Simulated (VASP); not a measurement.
Here is a VASP 6.6.1 calculation.

File INCAR:

```
SYSTEM = BeH2
PREC     = Accurate       ! precision mode
ENCUT    = 520            ! plane-wave cutoff, eV
EDIFF    = 1E-6           ! SCF threshold, eV
ISMEAR   = -1             ! smearing method
SIGMA    = 0.02           ! smearing width, eV
LREAL    = .FALSE.        ! projectors in reciprocal space
LASPH    = .TRUE.         ! aspherical terms in the spheres
NELM     = 60             ! most SCF steps
ALGO     = Normal         ! electronic algorithm
ISIF     = 2              ! what is computed and relaxed
LWAVE    = .FALSE.        ! write WAVECAR
LCHARG   = .FALSE.        ! write CHGCAR
GGA      = PE             ! functional
NBANDS   = 9              ! bands
```

KPOINTS

```
Automatic mesh
0
G
  8 8 8
  0 0 0
```

Contents of POSCAR:

```
BeH2
1.0
    0.0000000000      1.9749473532      1.9749473532
    1.9749473532      0.0000000000      1.9749473532
    1.9749473532      1.9749473532      0.0000000000
Be H
1 2
Direct
    0.0000000000      0.0000000000      0.0000000000
    0.2500000000      0.2500000000      0.2500000000
    0.7500000000      0.7500000000      0.7500000000
```

Potentials or basis: VASP PAW PBE potentials, release 64 (Be, H).

The run is started by

```bash
$ cat potpaw_PBE.64/Be/POTCAR potpaw_PBE.64/H/POTCAR > POTCAR
$ mpirun -np 1 vasp_std > vasp.out
```

**Question.** Predict the band gap on the k mesh.

**Answer.** Zero (band 2 reaches 9.16 eV, above the bottom of band 3 at 4.36 eV).

**Question.** Estimate the pressure.

**Answer.** 0.0 GPa.

The PBE single point behind this (3 atoms in its input) needed 5.1 s of wall time on one MPI rank of Intel Xeon 6975P-C. The host was shared, so the time is rough.
